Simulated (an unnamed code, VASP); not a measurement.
**One calculation of Fe, two programs**

```
Fe
1.0
    -1.37460    1.37460    1.37460
     1.37460   -1.37460    1.37460
     1.37460    1.37460   -1.37460
Fe
1
Direct
  0.00000 0.00000 0.00000
```

Alike in both runs: task single point; functional LDA; k mesh 26 × 26 × 26; occupations fermi-dirac, width 0.05 eV; collinear spin.

|  | VASP | unnamed code |
| --- | --- | --- |
| version | VASP 6.6.1 | unnamed code |
| potentials or method | VASP PAW LDA potentials, release 64 (Fe), cutoff 520 eV | plane waves (420 eV) with PAW, scalar-relativistic |
| valence electrons in the cell | 8 | 16 |

```csv
,VASP,unnamed code,unnamed code less VASP
net moment per atom (μB),1.95,1.99,+0.035
size of the moment on the site where the two differ most (μB),1.92,1.99,+0.068
```

LDA's correlation is that of Perdew and Zunger in VASP and of Perdew and Wang (1992) in the unnamed code. Site moments also hang on the region over which each program counts them. VASP's potentials hold 8 valence electrons a cell and the unnamed code's 16, so a difference there can come from the potentials and not from the codes.
